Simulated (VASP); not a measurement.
# VH (Fm-3m) in VASP: single point with r2SCAN

Aim: the single point of VH with r2SCAN.

Program: VASP 6.6.1. These are calculated values, not measurements. Logs are shortened: lines on timing, memory, paths and dates and some standing lists are left out, and cuts for length are marked.

**1. The cell of the first run**

It takes space group Fm-3m (No. 225, cubic). Conventional cell: a = 3.923 Å, b = 3.923 Å, c = 3.923 Å, α = 90.00°, β = 90.00°, γ = 90.00°. Within 2.6 Å of V (site symmetry m-3m) lie 6 H at 1.96 Å. H (site symmetry m-3m) has 6 V at 1.96 Å within 2.6 Å.

**2. Single point, r2SCAN**

File POSCAR:

```
VH
1.0
    0.0000000000      1.9615387646      1.9615387646
    1.9615387646      0.0000000000      1.9615387646
    1.9615387646      1.9615387646      0.0000000000
V H
1 1
Direct
    0.0000000000      0.0000000000      0.0000000000
    0.5000000000      0.5000000000      0.5000000000
```

File INCAR.step1:

```
PREC = Accurate
ENCUT = 550
ISMEAR = -1
SIGMA = 0.08
LREAL = F
LASPH = T
NELM = 120
NBANDS = 14
GGA = PE
ALGO = Normal
EDIFF = 1E-5
LWAVE = T
LCHARG = F
GGA_COMPAT = F
```

File INCAR.step2:

```
PREC = Accurate
ENCUT = 550
EDIFF = 1E-6
ISMEAR = -1
SIGMA = 0.08
LREAL = F
LASPH = T
NELM = 120
ALGO = Normal
ISIF = 2
LWAVE = F
LCHARG = F
METAGGA = R2SCAN
LMIXTAU = T
NBANDS = 14
ISTART = 1
GGA_COMPAT = F
```

File KPOINTS:

```
Automatic mesh
0
Gamma
  16 16 16
```

Potentials or basis: VASP PAW PBE potentials, release 64 (V_sv, H).

The run is started by

```bash
$ cat potpaw_PBE.64/V_sv/POTCAR potpaw_PBE.64/H/POTCAR > POTCAR
$ cp INCAR.step1 INCAR
$ mpirun -np 1 vasp_std > vasp.out
$ cp INCAR.step2 INCAR
$ mpirun -np 1 vasp_std > vasp.out
```

OUTCAR:

```text
PREC = Accurate
   ENCUT = 550
   EDIFF = 1E-6
   ISMEAR = -1
   LREAL = F
   LASPH = T
   NELM = 120
   ISIF = 2
   METAGGA = R2SCAN
   ISTART = 1

 ion  position               nearest neighbor table
   1  0.000  0.000  0.000-
   2  0.500  0.500  0.500-

  LATTYP: Found a face centered cubic cell.
 ALAT       =     3.9230775292

  Lattice vectors:

 A1 = (   0.0000000000,   1.9615387646,   1.9615387646)
 A2 = (   1.9615387646,   0.0000000000,   1.9615387646)
 A3 = (   1.9615387646,   1.9615387646,   0.0000000000)

Analysis of symmetry for initial positions (statically):
=====================================================================
 Subroutine PRICEL returns:
 Original cell was already a primitive cell.

 Routine SETGRP: Setting up the symmetry group for a
 face centered cubic supercell.

 Subroutine GETGRP returns: Found 48 space group operations
 (whereof 48 operations were pure point group operations)
 out of a pool of 48 trial point group operations.

The static configuration has the point symmetry O_h .

Analysis of symmetry for dynamics (positions and initial velocities):
=====================================================================
 Subroutine PRICEL returns:
 Original cell was already a primitive cell.

 Routine SETGRP: Setting up the symmetry group for a
 face centered cubic supercell.

 Subroutine GETGRP returns: Found 48 space group operations
 (whereof 48 operations were pure point group operations)
 out of a pool of 48 trial point group operations.

The dynamic configuration has the point symmetry O_h .

 Subroutine INISYM returns: Found 48 space group operations
 (whereof 48 operations are pure point group operations),
 and found     1 'primitive' translations

----------------------------------------------------------------------------------------

                                     Primitive cell

  volume of cell :      15.0946

  direct lattice vectors                    reciprocal lattice vectors
     0.000000000  1.961538765  1.961538765    -0.254901921  0.254901921  0.254901921
     1.961538765  0.000000000  1.961538765     0.254901921 -0.254901921  0.254901921
     1.961538765  1.961538765  0.000000000     0.254901921  0.254901921 -0.254901921

  length of vectors
     2.774034724  2.774034724  2.774034724     0.441503079  0.441503079  0.441503079

  position of ions in fractional coordinates (direct lattice)
     0.000000000  0.000000000  0.000000000
     0.500000000  0.500000000  0.500000000

  ion indices of the primitive-cell ions
   primitive index   ion index
                 1           1
                 2           2

----------------------------------------------------------------------------------------

 KPOINTS: Automatic mesh

Automatic generation of k-mesh.
 Grid dimensions read from file:
 generate k-points for:   16   16   16

 Generating k-lattice:

  Cartesian coordinates                     Fractional coordinates (reciprocal lattice)
    -0.015931370  0.015931370  0.015931370     0.062500000  0.000000000  0.000000000
     0.015931370 -0.015931370  0.015931370     0.000000000  0.062500000  0.000000000
     0.015931370  0.015931370 -0.015931370     0.000000000  0.000000000  0.062500000

  Length of vectors
     0.027593942  0.027593942  0.027593942

  Shift w.r.t. Gamma in fractional coordinates (k-lattice)
     0.000000000  0.000000000  0.000000000

 Subroutine IBZKPT returns following result:
 ===========================================

 Found    145 irreducible k-points:

 Following reciprocal coordinates:
            Coordinates               Weight
  0.000000  0.000000  0.000000      1.000000
  0.062500  0.000000  0.000000      8.000000
  0.125000  0.000000  0.000000      8.000000
  0.187500  0.000000  0.000000      8.000000
  0.250000  0.000000  0.000000      8.000000
  0.312500  0.000000  0.000000      8.000000
[... 16 lines left out ...]
 -0.125000  0.062500  0.000000     24.000000
 -0.062500  0.062500  0.000000     12.000000
 [... further k-points ...]
   k-points           NKPTS =    145   k-points in BZ     NKDIM =    145   number of bands    NBANDS=     14
   number of dos      NEDOS =    301   number of ions     NIONS =      2
   total plane-waves  NPLWV =  13824
   dimension x,y,z NGX =    24 NGY =   24 NGZ =   24
   dimension x,y,z NGXF=    48 NGYF=   48 NGZF=   48
   ions per type =               1   1
   NGX,Y,Z   is equivalent  to a cutoff of  14.38, 14.38, 14.38 a.u.
   NGXF,Y,Z  is equivalent  to a cutoff of  28.77, 28.77, 28.77 a.u.
 SYSTEM =  unknown system
   PREC   = accura    normal or accurate (medium, high low for compatibility)
   ISTART =      1    job   : 0-new  1-cont  2-samecut
   ICHARG =      0    charge: 1-file 2-atom 10-const
   ISPIN  =      1    spin polarized calculation?
   LNONCOLLINEAR =      F non collinear calculations
   LSORBIT =      F    spin-orbit coupling
   LASPH  =      T    aspherical Exc in radial PAW
   ENCUT  =  550.0 eV  40.42 Ry    6.36 a.u.   5.30  5.30  5.30*2*pi/ulx,y,z
   NELM   =    120;   NELMIN=  2; NELMDL=  0     # of ELM steps
   EDIFF  = 0.1E-05   stopping-criterion for ELM
   LREAL  =      F    real-space projection
[... 7 lines left out ...]
   TEBEG  =    0.0;   TEEND  =   0.0 temperature during run
   PSTRESS=    0.0 pullay stress
   NELECT =      14.0000    total number of electrons
   NUPDOWN=      -1.0000    fix difference up-down
   EMIN   =  10.00;   EMAX   =-10.00  energy-range for DOS
   EFERMI =   0.00;   METHOD = LEGACY
   ISMEAR =    -1;   SIGMA  =   0.08  broadening in eV -4-tet -1-fermi 0-gaus
   EFERMI_NEDOS =   21; number of points for ismear=-14 and -15
   IALGO  =     38    algorithm
   IMIX   =      4    mixing-type and parameters
     AMIX     =   0.40;   BMIX     =  1.00
     AMIX_MAG =   1.60;   BMIX_MAG =  1.00
  volume/ion in A,a.u.               =       7.55        50.93
  Fermi-wavevector in a.u.,A,eV,Ry     =   1.596531  3.017006 34.680031  2.548910
  Thomas-Fermi vector in A             =   2.694279
   LORBIT       =      0    0 simple, 1 ext, 2 COOP (PROOUT), +10 PAW based schemes
   METAGGA = R2SCAN    functional components
   LHFCALC =     F    Hartree Fock is set to
   AEXX    =    0.0000 exact exchange contribution
   IVDW    =     0    specifies the selected vdW correction
   LEPSILON=     F    determine dielectric tensor
   LRPA    =     F    only Hartree local field effects (RPA)
 non-spin polarized calculation
  energy-cutoff  :      550.00
  volume of cell :       15.09
 maximum number of plane-waves:       459
 NGX is ok and might be reduce to    24

 number of electron      14.0000004 magnetization

 Free energy of the ion-electron system (eV)
  ---------------------------------------------------
  ext. energy  EPLUGINS =         0.00000000
  ---------------------------------------------------
  free energy    TOTEN  =       -17.98514449 eV

  energy without entropy =      -17.95403641  energy(sigma->0) =      -17.96959045

 E-fermi :  10.0354     XC(G=0): -14.0958

 val. band max:       10.0198592577   @ k =   0.4375   0.1250   0.0625
 cond. band min:      10.0356887948   @ k =   0.1250   0.0000   0.0000
 fundamental gap:      0.0158295371
 Fermi energy:        10.0353552276

 k-point     1 :       0.0000    0.0000    0.0000
  band No.  band energies     occupation
      1     -56.7772      2.00000
      2     -29.1226      2.00000
      3     -29.1226      2.00000
      4     -29.1226      2.00000
      5      -1.2657      2.00000
      6       9.8705      1.77402
      7       9.8705      1.77402
      8       9.8705      1.77402
      9      11.7151      0.00000
     10      11.7152      0.00000
     11      23.1653      0.00000
     12      26.9087      0.00000
     13      29.2318      0.00000
     14      29.2318      0.00000

 k-point     2 :       0.0625    0.0000    0.0000
  band No.  band energies     occupation
      1     -56.7723      2.00000
      2     -29.1507      2.00000
      3     -29.1259      2.00000
      4     -29.1258      2.00000
      5      -1.1361      2.00000
      6       9.7815      1.91958
      7       9.9185      1.62316
      8       9.9185      1.62316
      9      11.6736      0.00000
     10      11.6736      0.00000
     11      22.5299      0.00000
     12      26.9682      0.00000
     13      29.3434      0.00000
     14      29.3435      0.00000

 k-point     3 :       0.1250    0.0000    0.0000
  band No.  band energies     occupation
      1     -56.7582      2.00000
      2     -29.2304      2.00000
      3     -29.1352      2.00000
      4     -29.1352      2.00000
      5      -0.7561      2.00000
      6       9.5238      1.99666
      7      10.0357      0.99792
      8      10.0357      0.99791
      9      11.5841      0.00000
     10      11.5841      0.00000
     11      21.1991      0.00000
     12      26.9388      0.00000
     13      29.6467      0.00000
     14      29.6467      0.00000
[... 324 lines left out ...]
 k-point    23 :      -0.1250    0.0625    0.0000
  band No.  band energies     occupation
      1     -56.7480      2.00000
      2     -29.2777      2.00000
      3     -29.1604      2.00000
      4     -29.1342      2.00000
      5      -0.4728      2.00000
      6       9.3571      1.99958
      7      10.0570      0.86569
      8      10.1397      0.42698
      9      11.3337      0.00000
     10      11.7378      0.00000
     11      20.5755      0.00000
     12      26.6900      0.00000
     13      29.1716      0.00000
     14      30.4540      0.00000

 k-point    24 :      -0.0625    0.0625    0.0000
  band No.  band energies     occupation
      1     -56.7643      2.00000
      2     -29.1903      2.00000
      3     -29.1414      2.00000
      4     -29.1267      2.00000
      5      -0.9243      2.00000
      6       9.6395      1.98590
      7       9.9892      1.28077
      8       9.9939      1.25374
      9      11.5138      0.00000
     10      11.7117      0.00000
     11      21.7595      0.00000
     12      26.9837      0.00000
     13      28.9944      0.00000
     14      29.8366      0.00000

 [... further k-points ...]

------------------------ aborting loop because EDIFF is reached ----------------------------------------

  FORCE on cell =-STRESS in cart. coord.  units (eV):
  Direction    XX          YY          ZZ          XY          YZ          ZX
  --------------------------------------------------------------------------------------
  -------------------------------------------------------------------------------------
  Total        0.0691920      0.0691920      0.0691920      0.0000000      0.0000000      0.0000000
  in kB        7.3442173      7.3442173      7.3442173      0.0000000      0.0000000      0.0000000
  external PRESSURE =       7.3442173 kB  Pullay stress =       0.0000000 kB

 VOLUME and BASIS-vectors are now :
 -----------------------------------------------------------------------------
  energy-cutoff  :      550.00
  volume of cell :       15.09
      direct lattice vectors                 reciprocal lattice vectors
     0.000000000  1.961538765  1.961538765    -0.254901921  0.254901921  0.254901921
     1.961538765  0.000000000  1.961538765     0.254901921 -0.254901921  0.254901921
     1.961538765  1.961538765  0.000000000     0.254901921  0.254901921 -0.254901921

 POSITION                                       TOTAL-FORCE (eV/Angst)
 -----------------------------------------------------------------------------------
      0.00000      0.00000      0.00000         0.000000     -0.000000     -0.000000
      1.96154      1.96154      1.96154         0.000000      0.000000      0.000000
 -----------------------------------------------------------------------------------
    total drift:                                0.000000     -0.000000     -0.000000

  FREE ENERGIE OF THE ION-ELECTRON SYSTEM (eV)
  ---------------------------------------------------
  free  energy   TOTEN  =       -17.9851444865 eV

  energy  without entropy=      -17.9540364145  energy(sigma->0) =      -17.96959045
```

Wall time 1.8 min (1 thread of Intel Xeon 8481C, shared host); peak memory 0.17 GiB.

Results:

```
Free energy            : -17.9851 eV
Pressure               : 0.7 GPa
Band gap on the k mesh : zero (bands 7 and 8 overlap by 1.97 eV)
```

Caveat: the PAW data sets were made with another functional, which shifts forces and pressure a little.
